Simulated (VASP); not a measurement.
Set up this calculation in VASP 6.6.1, as the native input.

```yaml
Task: single point
Functional: PBE
Potentials_or_basis: VASP PAW PBE potentials, release 64 (Al, O)
Cutoff: 600 eV
k_mesh: 3 × 4 × 4
Occupations: gaussian, width 0.2 eV
Spin: no spin polarisation
Dipole_correction: no
Further_INCAR_settings: ALGO = Normal; EDIFF = 1e-06; NBANDS = 27
```

The structure of Al2O5 lies in POSCAR:

```
Al2O5
1.0
    5.5507169196      0.0000000000      0.0000000000
    0.0000000000      2.5489011547      2.6189442949
    0.0000000000     -2.5489011547      2.6189442949
Al O
2 5
Direct
    0.5000000000      0.8071099148      0.8071099148
    0.0000000000      0.4236739078      0.4236739078
    0.0000000000     -0.0740295220      0.4489368052
    0.0000000000      0.4489368052     -0.0740295220
    0.5000000000      0.3055370237      0.8068205031
    0.5000000000      0.8068205031      0.3055370237
    0.5000000000      0.3063774474      0.3063774474
```

The cell was generated, and may not be a known phase.

One way to write it, as run:

INCAR

```
SYSTEM = Al2O5
PREC = Accurate
ENCUT = 600
EDIFF = 1E-6
ISMEAR = 0
SIGMA = 0.2
LREAL = .FALSE.
LASPH = .TRUE.
NELM = 120
ALGO = Normal
ISIF = 2
LWAVE = .FALSE.
LCHARG = .FALSE.
GGA = PE
NBANDS = 27
GGA_COMPAT = .FALSE.
```

KPOINTS

```
regular mesh
0
G
  3 4 4
  0 0 0
```

Potentials or basis: VASP PAW PBE potentials, release 64 (Al, O).

Command:

```bash
$ cat potpaw_PBE.64/Al/POTCAR potpaw_PBE.64/O/POTCAR > POTCAR
$ mpirun -np 1 vasp_std > vasp.out
```

It gave:

The pressure is -0.4 GPa, the largest force is 0.032 eV/Å and the band gap on the k mesh is zero (bands 18 and 19 overlap by 1.13 eV).

Caveat: the k points lie up to 0.43 Å⁻¹ apart, too coarse for converged energies and pressures of a metal.

Wall time 39 s on 1 thread of Intel Xeon 8481C, with other jobs on the host, peak memory 0.2 GiB.
